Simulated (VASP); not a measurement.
# La6N (Pm-3) in VASP: single point with PBE

Aim: the single point of La6N with PBE.

Everything below comes from runs of VASP 6.6.1. Logs are shortened: lines on timing, memory, paths and dates and some standing lists are left out, and cuts for length are marked.

### 1 The cell of the first run

The structure is cubic, space group Pm-3 (No. 200). Conventional cell: a = 6.058 Å, b = 6.058 Å, c = 6.058 Å, α = 90.00°, β = 90.00°, γ = 90.00°. Within 3.8 Å of La (site symmetry mm2) lie 10 La at 2.92 to 3.71 Å and 2 N at 3.36 Å. N (site symmetry m-3) has 12 La at 3.36 Å within 4.4 Å.

The cell was generated, and may not be a known phase.

### 2 Single point, PBE

The input, INCAR:

```
PREC = Accurate
ENCUT = 600
EDIFF = 1E-6
ISMEAR = 0
SIGMA = 0.2
LREAL = F
LASPH = T
NELM = 200
ALGO = Normal
ISIF = 2
LWAVE = F
LCHARG = F
GGA = PE
NBANDS = 44
GGA_COMPAT = F
LMAXMIX = 6
```

The input, KPOINTS:

```
Automatic mesh
0
Gamma
  3 3 3
```

The input, POSCAR:

```
La6N
1.0
    6.0575458167      0.0000000000      0.0000000000
    0.0000000000      6.0575458167      0.0000000000
    0.0000000000      0.0000000000      6.0575458167
La N
6 1
Direct
    0.7592201457      0.5000000000      0.0000000000
    0.2407798543      0.5000000000      0.0000000000
    0.0000000000      0.7592201457      0.5000000000
    0.0000000000      0.2407798543      0.5000000000
    0.5000000000      0.0000000000      0.7592201457
    0.5000000000      0.0000000000      0.2407798543
    0.0000000000      0.0000000000      0.0000000000
```

Potentials or basis: VASP PAW PBE potentials, release 64 (La, N).

The run is started by

```console
$ cat potpaw_PBE.64/La/POTCAR potpaw_PBE.64/N/POTCAR > POTCAR
$ mpirun -np 1 vasp_std > vasp.out
```

OUTCAR:

```text
PREC = Accurate
   ENCUT = 600
   EDIFF = 1E-6
   ISMEAR = 0
   LREAL = F
   LASPH = T
   NELM = 200
   ISIF = 2
   GGA = PE

 ion  position               nearest neighbor table
   1  0.759  0.500  0.000-   2 2.92   2 3.14
   2  0.241  0.500  0.000-   1 2.92   1 3.14
   3  0.000  0.759  0.500-   4 2.92   4 3.14
   4  0.000  0.241  0.500-   3 2.92   3 3.14
   5  0.500  0.000  0.759-   6 2.92   6 3.14
   6  0.500  0.000  0.241-   5 2.92   5 3.14
   7  0.000  0.000  0.000-

  LATTYP: Found a simple cubic cell.
 ALAT       =     6.0575458167

  Lattice vectors:

 A1 = (   6.0575458167,   0.0000000000,   0.0000000000)
 A2 = (   0.0000000000,   6.0575458167,   0.0000000000)
 A3 = (   0.0000000000,   0.0000000000,   6.0575458167)

Analysis of symmetry for initial positions (statically):
=====================================================================
 Subroutine PRICEL returns:
 Original cell was already a primitive cell.

 Routine SETGRP: Setting up the symmetry group for a
 simple cubic supercell.

 Subroutine GETGRP returns: Found 24 space group operations
 (whereof 24 operations were pure point group operations)
 out of a pool of 48 trial point group operations.

The static configuration has the point symmetry T_h .

Analysis of symmetry for dynamics (positions and initial velocities):
=====================================================================
 Subroutine PRICEL returns:
 Original cell was already a primitive cell.

 Routine SETGRP: Setting up the symmetry group for a
 simple cubic supercell.

 Subroutine GETGRP returns: Found 24 space group operations
 (whereof 24 operations were pure point group operations)
 out of a pool of 48 trial point group operations.

The dynamic configuration has the point symmetry T_h .

 Subroutine INISYM returns: Found 24 space group operations
 (whereof 24 operations are pure point group operations),
 and found     1 'primitive' translations

----------------------------------------------------------------------------------------

                                     Primitive cell

  volume of cell :     222.2747

  direct lattice vectors                    reciprocal lattice vectors
     6.057545817  0.000000000  0.000000000     0.165083357  0.000000000  0.000000000
     0.000000000  6.057545817  0.000000000     0.000000000  0.165083357  0.000000000
     0.000000000  0.000000000  6.057545817     0.000000000  0.000000000  0.165083357

  length of vectors
     6.057545817  6.057545817  6.057545817     0.165083357  0.165083357  0.165083357

  position of ions in fractional coordinates (direct lattice)
     0.759220146  0.500000000  0.000000000
     0.240779854  0.500000000  0.000000000
     0.000000000  0.759220146  0.500000000
     0.000000000  0.240779854  0.500000000
     0.500000000  0.000000000  0.759220146
     0.500000000  0.000000000  0.240779854
     0.000000000  0.000000000  0.000000000

  ion indices of the primitive-cell ions
   primitive index   ion index
                 1           1
                 2           2
                 3           3
                 4           4
                 5           5
                 6           6
                 7           7

----------------------------------------------------------------------------------------

 KPOINTS: Automatic mesh

Automatic generation of k-mesh.
 Grid dimensions read from file:
 generate k-points for:    3    3    3

 Generating k-lattice:

  Cartesian coordinates                     Fractional coordinates (reciprocal lattice)
     0.055027786  0.000000000  0.000000000     0.333333333  0.000000000  0.000000000
     0.000000000  0.055027786  0.000000000     0.000000000  0.333333333  0.000000000
     0.000000000  0.000000000  0.055027786     0.000000000  0.000000000  0.333333333

  Length of vectors
     0.055027786  0.055027786  0.055027786

  Shift w.r.t. Gamma in fractional coordinates (k-lattice)
     0.000000000  0.000000000  0.000000000

 Subroutine IBZKPT returns following result:
 ===========================================

 Found      4 irreducible k-points:

 Following reciprocal coordinates:
            Coordinates               Weight
  0.000000  0.000000  0.000000      1.000000
  0.333333  0.000000  0.000000      6.000000
  0.333333  0.333333  0.000000     12.000000
  0.333333  0.333333  0.333333      8.000000
   k-points           NKPTS =      4   k-points in BZ     NKDIM =      4   number of bands    NBANDS=     44
   number of dos      NEDOS =    301   number of ions     NIONS =      7
   total plane-waves  NPLWV = 110592
   dimension x,y,z NGX =    48 NGY =   48 NGZ =   48
   dimension x,y,z NGXF=    96 NGYF=   96 NGZF=   96
   ions per type =               6   1
   NGX,Y,Z   is equivalent  to a cutoff of  13.17, 13.17, 13.17 a.u.
   NGXF,Y,Z  is equivalent  to a cutoff of  26.35, 26.35, 26.35 a.u.
 SYSTEM =  unknown system
   PREC   = accura    normal or accurate (medium, high low for compatibility)
   ISTART =      0    job   : 0-new  1-cont  2-samecut
   ICHARG =      2    charge: 1-file 2-atom 10-const
   ISPIN  =      1    spin polarized calculation?
   LNONCOLLINEAR =      F non collinear calculations
   LSORBIT =      F    spin-orbit coupling
   LASPH  =      T    aspherical Exc in radial PAW
   ENCUT  =  600.0 eV  44.10 Ry    6.64 a.u.  12.10 12.10 12.10*2*pi/ulx,y,z
   NELM   =    200;   NELMIN=  2; NELMDL= -5     # of ELM steps
   EDIFF  = 0.1E-05   stopping-criterion for ELM
   LREAL  =      F    real-space projection
   EDIFFG = 0.1E-04   stopping-criterion for IOM
   NSW    =      0    number of steps for IOM
   IBRION =     -1    ionic relax: 0-MD 1-quasi-New 2-CG
   NFREE  =      0    steps in history (QN), initial steepest desc. (CG)
   ISIF   =      2    stress and relaxation
   ISYM   =      2    0-nonsym 1-usesym 2-fastsym
   POTIM  = 0.5000    time-step for ionic-motion
   TEBEG  =    0.0;   TEEND  =   0.0 temperature during run
   PSTRESS=    0.0 pullay stress
   NELECT =      71.0000    total number of electrons
   NUPDOWN=      -1.0000    fix difference up-down
   EMIN   =  10.00;   EMAX   =-10.00  energy-range for DOS
   EFERMI =   0.00;   METHOD = LEGACY
   ISMEAR =     0;   SIGMA  =   0.20  broadening in eV -4-tet -1-fermi 0-gaus
   EFERMI_NEDOS =   21; number of points for ismear=-14 and -15
   IALGO  =     38    algorithm
   IMIX   =      4    mixing-type and parameters
     AMIX     =   0.40;   BMIX     =  1.00
     AMIX_MAG =   1.60;   BMIX_MAG =  1.00
  volume/ion in A,a.u.               =      31.75       214.28
  Fermi-wavevector in a.u.,A,eV,Ry     =   1.119088  2.114770 17.039364  1.252358
  Thomas-Fermi vector in A             =   2.255724
   LORBIT       =      0    0 simple, 1 ext, 2 COOP (PROOUT), +10 PAW based schemes
   GGA     = PE    functional components
   LHFCALC =     F    Hartree Fock is set to
   AEXX    =    0.0000 exact exchange contribution
   IVDW    =     0    specifies the selected vdW correction
   LEPSILON=     F    determine dielectric tensor
   LRPA    =     F    only Hartree local field effects (RPA)
 non-spin polarized calculation
 Gauss-broadening in eV      SIGMA  =   0.20
  energy-cutoff  :      600.00
  volume of cell :      222.27
 maximum number of plane-waves:      7441
   NGX = 25   NGY = 25   NGZ = 25

 number of electron      70.9999994 magnetization

 Free energy of the ion-electron system (eV)
  ---------------------------------------------------
  ext. energy  EPLUGINS =         0.00000000
  ---------------------------------------------------
  free energy    TOTEN  =       -33.45910629 eV

  energy without entropy =      -33.28359117  energy(sigma->0) =      -33.37134873

 E-fermi :   7.9395     XC(G=0):  -9.6720

 val. band max:        7.9109811553   @ k =   0.3333   0.3333   0.3333
 cond. band min:       7.9933797633   @ k =   0.3333   0.0000   0.0000
 fundamental gap:      0.0823986080
 Fermi energy:         7.9394623556

 k-point     1 :       0.0000    0.0000    0.0000
  band No.  band energies     occupation
      1     -25.1111      2.00000
      2     -24.8964      2.00000
      3     -24.8964      2.00000
      4     -24.3689      2.00000
      5     -24.3689      2.00000
      6     -24.3689      2.00000
[... 36 lines left out ...]
     43       8.8863      0.00000
     44       8.9229      0.00000

 k-point     2 :       0.3333    0.0000    0.0000
  band No.  band energies     occupation
      1     -25.0438      2.00000
      2     -24.9403      2.00000
      3     -24.8099      2.00000
      4     -24.4999      2.00000
      5     -24.3688      2.00000
      6     -24.3688      2.00000
[... 36 lines left out ...]
     43       9.1317      0.00000
     44       9.3044      0.00000

 k-point     3 :       0.3333    0.3333    0.0000
  band No.  band energies     occupation
      1     -24.9909      2.00000
      2     -24.8853      2.00000
      3     -24.8034      2.00000
      4     -24.5166      2.00000
      5     -24.4876      2.00000
      6     -24.3687      2.00000
[... 36 lines left out ...]
     43       9.0796      0.00000
     44       9.1326      0.00000

 k-point     4 :       0.3333    0.3333    0.3333
  band No.  band energies     occupation
      1     -24.9020      2.00000
      2     -24.8278      2.00000
      3     -24.8278      2.00000
      4     -24.5120      2.00000
      5     -24.5120      2.00000
      6     -24.4919      2.00000
[... 36 lines left out ...]
     43       8.9472      0.00000
     44       9.0405      0.00000

------------------------ aborting loop because EDIFF is reached ----------------------------------------

  FORCE on cell =-STRESS in cart. coord.  units (eV):
  Direction    XX          YY          ZZ          XY          YZ          ZX
  --------------------------------------------------------------------------------------
  -------------------------------------------------------------------------------------
  Total        0.2528722      0.2528722      0.2528722     -0.0000000      0.0000000      0.0000000
  in kB        1.8227266      1.8227266      1.8227266     -0.0000000      0.0000000      0.0000000
  external PRESSURE =       1.8227266 kB  Pullay stress =       0.0000000 kB

 VOLUME and BASIS-vectors are now :
 -----------------------------------------------------------------------------
  energy-cutoff  :      600.00
  volume of cell :      222.27
      direct lattice vectors                 reciprocal lattice vectors
     6.057545817  0.000000000  0.000000000     0.165083357  0.000000000  0.000000000
     0.000000000  6.057545817  0.000000000     0.000000000  0.165083357  0.000000000
     0.000000000  0.000000000  6.057545817     0.000000000  0.000000000  0.165083357

 POSITION                                       TOTAL-FORCE (eV/Angst)
 -----------------------------------------------------------------------------------
      4.59901      3.02877      0.00000        -0.071063      0.000000      0.000000
      1.45853      3.02877      0.00000         0.071063     -0.000000     -0.000000
      0.00000      4.59901      3.02877         0.000000     -0.071063      0.000000
      0.00000      1.45853      3.02877         0.000000      0.071063     -0.000000
      3.02877      0.00000      4.59901         0.000000     -0.000000     -0.071063
      3.02877      0.00000      1.45853         0.000000      0.000000      0.071063
      0.00000      0.00000      0.00000         0.000000      0.000000      0.000000
 -----------------------------------------------------------------------------------
    total drift:                               -0.000000      0.000000     -0.000000

  FREE ENERGIE OF THE ION-ELECTRON SYSTEM (eV)
  ---------------------------------------------------
  free  energy   TOTEN  =       -33.4591062870 eV

  energy  without entropy=      -33.2835911742  energy(sigma->0) =      -33.37134873
```

It took 3.9 min on 1 thread of Intel Xeon 8481C, shared host; peak memory 0.34 GiB.

What came out:

```
Free energy            : -33.4591 eV
Pressure               : 0.2 GPa
Largest force          : 0.071 eV/Å
Band gap on the k mesh : zero (an odd number of electrons rules out a gap without spin polarisation)
```

Forces on the atoms (eV/Å):
```
La  -0.071  0.000  0.000
La   0.071  0.000  0.000
La   0.000 -0.071  0.000
La   0.000  0.071  0.000
La   0.000  0.000 -0.071
La   0.000  0.000  0.071
N    0.000  0.000  0.000
```

Caveat: spin-orbit coupling is left out, which moves the levels of the heavy elements.

The gap in the log of VASP goes by the Fermi energy; the results here count the filled bands.